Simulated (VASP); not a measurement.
Input of a VASP 6.6.1 run:

File INCAR:

```
PREC = Accurate
ENCUT = 600
EDIFF = 1E-7
ISMEAR = 0
SIGMA = 0.2
LREAL = F
LASPH = T
NELM = 120
ALGO = Normal
ISIF = 3
LWAVE = F
LCHARG = F
GGA = PE
IBRION = 2
NSW = 36
EDIFFG = -0.08
GGA_COMPAT = F
NELMIN = 4
```

File KPOINTS:

```
regular mesh
0
Gamma
  3 3 3
```

Contents of POSCAR:

```
Be3Te4
1.0
   -3.6470986200      3.6470986200      3.6470986200
    3.6470986200     -3.6470986200      3.6470986200
    3.6470986200      3.6470986200     -3.6470986200
Be Te
3 4
Direct
    0.0000000000      0.5000000000      0.5000000000
    0.5000000000      0.0000000000      0.5000000000
    0.5000000000      0.5000000000      0.0000000000
    0.5000000000      0.5000000000      0.5000000000
    0.0000000000      0.0000000000      0.5000000000
    0.0000000000      0.5000000000      0.0000000000
    0.5000000000      0.0000000000      0.0000000000
```

Potentials or basis: VASP PAW PBE potentials, release 64 (Be, Te).

Command:

```console
$ cat potpaw_PBE.64/Be/POTCAR potpaw_PBE.64/Te/POTCAR > POTCAR
$ mpirun -np 1 vasp_std > vasp.out
```

Task: What does it give for the space group after relaxing (to 0.1 Å)?

Result: Im-3m (No. 229).

Task: Predict the relaxed cell.

Result: a = 5.797 Å, b = 5.797 Å, c = 5.797 Å, α = 109.47°, β = 109.47°, γ = 109.47°.

Task: What does it give for the relaxed volume?

Result: 21.42 Å³/atom.

Task: Predict the band gap on the k mesh.

Result: Zero (bands 15 and 16 overlap by 1.66 eV).

The path:
```
step  energy change (eV)  largest force (eV/Å)  pressure (GPa)  volume (Å³)
   1              0.0000                0.0000           -8.48       194.05
   2             -1.4430                0.0000           -2.11       155.67
   3             -1.4855                0.0000           -0.21       149.96
```

Caveat: the k points lie up to 0.44 Å⁻¹ apart in the final cell, too coarse for converged energies and pressures of a metal; the volume moved by over 15 % at a fixed basis, so the end points are rough; spin-orbit coupling is left out, which moves the levels of the heavy elements.

Time and hardware: the PBE cell relaxation behind this (7 atoms in its input) took 1.7 min of wall time on one MPI rank of Intel Xeon 8481C. The host was shared with other jobs, which can slow a run.
